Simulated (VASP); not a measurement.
Crystal: NbSe2I.

```
Nb Se I
1.0
     5.01087    0.00000    0.00000
     0.00000    5.01087    0.00000
     0.00000    0.00000    4.19319
Nb Se I
1 2 1
Direct
  0.50000 0.50000 0.50000
  0.50000 0.00000 0.00000
  0.00000 0.50000 0.00000
  0.00000 0.00000 0.00000
```

The cell was generated, and may not be a known phase.

* Program: VASP 6.6.1
* Task: relaxation of cell and atoms
* Functional: PBE
* Potentials or basis: VASP PAW PBE potentials, release 64 (Nb_sv, Se, I)
* Cutoff: 500 eV
* k mesh: 3 × 3 × 3
* Occupations: gaussian, width 0.15 eV
* Spin: no spin polarisation

At the start: pressure 6.5 GPa; volume 26.32 Å³/atom.

Where does the relaxation end?

Over 18 steps the energy falls by 1069.0 meV/atom and the volume is 24.44 Å³/atom (-7.1 %); space group P4/mmm (No. 123, to 0.1 Å) before and after.

Step by step:
```csv
step,energy change (eV),largest force (eV/Å),pressure (GPa),volume (Å³)
1,0.0000,0.0000,6.46,105.29
2,-1.6400,0.0000,-6.49,120.12
3,-1.6364,0.0000,-6.02,119.20
4,-2.3726,0.0000,-3.49,104.63
5,-2.8544,0.0000,1.48,93.49
6,-1.0514,0.0000,48.16,71.82
7,-2.9211,0.0000,2.79,91.66
8,-3.3825,0.0000,14.77,81.65
9,-3.2779,0.0000,7.78,86.12
10,-3.3977,0.0000,12.13,83.10
11,-3.4841,0.0000,16.30,81.52
12,-3.4889,0.0000,15.47,81.79
13,-3.6687,0.0000,13.22,83.51
14,-4.0579,0.0000,7.30,88.79
15,-4.2648,0.0000,-0.96,99.90
16,-4.2749,0.0000,0.10,98.02
17,-4.2751,0.0000,0.30,97.68
18,-4.2758,0.0000,0.17,97.77
```

Final structure:
```
Nb Se I
1.0
     6.03959    0.00000    0.00000
     0.00000    6.03959    0.00000
     0.00000    0.00000    2.68029
Nb Se I
1 2 1
Direct
  0.50000 0.50000 0.50000
  0.50000 0.00000 0.00000
  0.00000 0.50000 0.00000
  0.00000 0.00000 0.00000
```

Caveat: the k points lie up to 0.78 Å⁻¹ apart in the final cell, too coarse for converged energies and pressures of a metal; a cell axis changed by over 15 % at a fixed basis, so the end point is rough.

The PBE cell relaxation behind this (4 atoms in its input) took 6.2 min of wall time on one MPI rank of Intel Xeon 8481C. Launch command: `mpirun -np 1 vasp_std > vasp.out`. The host was shared, so the time is rough.
